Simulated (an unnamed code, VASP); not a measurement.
GaS2 in VASP and in the unnamed code

```xyz
6
Lattice="3.5641 2.0578 3.5384 -3.5641 2.0578 3.5384 0.0000 -4.1155 3.5384" Properties=species:S:1:pos:R:3 pbc="T T T"
Ga    0.0000    0.0000    7.0782
Ga    0.0000    0.0000    3.5370
S     0.0000    0.0000    5.3076
S     0.0000    2.0578    3.5384
S    -1.7821   -1.0289    3.5384
S     1.7821   -1.0289    3.5384
```

Alike in both runs: task relaxation of cell and atoms; functional PBE; k mesh 3 × 3 × 3; occupations gaussian, width 0.1 eV; no spin polarisation.

```csv
,VASP,unnamed code
version,VASP 6.6.1,unnamed code
potentials or method,"VASP PAW PBE potentials, release 64 (Ga_d, S)","scalar-relativistic, plane waves, PAW"
plane-wave cutoff (eV),600,420
valence electrons in the cell,50,50
```

```tsv
	VASP	unnamed code	unnamed code less VASP
gap on the k mesh at the Fermi level, each at its own relaxed structure (eV)	none	none	-
relaxed volume (Å³/atom)	44.78	46.36	+1.583
relaxed length of the cell vector where the two differ most in proportion (Å)	6.920	7.124	+0.2041
```

A gap of «none» marks a metal or a gap that the smearing closes.

The k mesh is coarse, so the values compare programs but aren't converged. Noted on VASP's run: the volume moved by over 15 %.

Time and hardware:

- unnamed code: 53 s of wall time on 1 thread of an Intel Xeon Platinum 8488C (Sapphire Rapids), started by `dft run input.yaml --threads 1 --pin off --max-ram 2560MiB --backend cpu --events-out ev --progress --plain --runs-dir out`.

Each run was timed once on a shared host, so it is rough. The unnamed code's time covers its whole relaxation, of 20 steps. The unnamed code was a development build. These times show the scale of the cost.
